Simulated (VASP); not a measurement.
A run of VASP 6.6.1 is set up as follows.

The input INCAR:

```
SYSTEM = Cd4SeS3
PREC     = Accurate       ! precision mode
ENCUT    = 500            ! plane-wave cutoff, eV
EDIFF    = 1E-6           ! SCF threshold, eV
ISMEAR   = 0              ! smearing method
SIGMA    = 0.15           ! smearing width, eV
LREAL    = .FALSE.        ! projectors in reciprocal space
LASPH    = .TRUE.         ! aspherical terms in the spheres
NELM     = 120            ! most SCF steps
ALGO     = Normal         ! electronic algorithm
ISIF     = 2              ! what is computed and relaxed
LWAVE    = .FALSE.        ! write WAVECAR
LCHARG   = .TRUE.         ! write CHGCAR
GGA      = PE             ! functional
LELF     = .TRUE.         ! ELF
LVHAR    = .TRUE.       
NBANDS   = 46             ! bands
GGA_COMPAT= .FALSE.
```

The input KPOINTS:

```
regular mesh
0
G
  2 2 2
  0 0 0
```

File POSCAR:

```
Cd4SeS3
1.0
    5.9912796942      0.0000000000      0.0000000000
    0.0000000000      5.9912796942      0.0000000000
    0.0000000000      0.0000000000      5.9912796942
Cd Se S
4 1 3
Direct
    0.7442068086      0.7442068086      0.2557931914
    0.7442068086      0.2557931914      0.7442068086
    0.2557931914      0.7442068086      0.7442068086
    0.2557931914      0.2557931914      0.2557931914
    0.0000000000      0.0000000000      0.0000000000
    0.5000000000      0.5000000000      0.0000000000
    0.5000000000      0.0000000000      0.5000000000
    0.0000000000      0.5000000000      0.5000000000
```

Potentials or basis: VASP PAW PBE potentials, release 64 (Cd, Se, S).

Launch:

```sh
$ cat potpaw_PBE.64/Cd/POTCAR potpaw_PBE.64/Se/POTCAR potpaw_PBE.64/S/POTCAR > POTCAR
$ mpirun -np 1 vasp_std > vasp.out
```

(1) Predict the band gap on the k mesh.

(2) Estimate the pressure.

(3) Estimate the largest force.

Answers

(1) 0.86 eV.

(2) 0.4 GPa.

(3) 0.007 eV/Å.

Caveat: the k points lie up to 0.52 Å⁻¹ apart.

The PBE single point behind this (8 atoms in its input) took 50 s on one MPI rank of Intel Xeon 8481C. The host was shared with other jobs, which can slow a run.
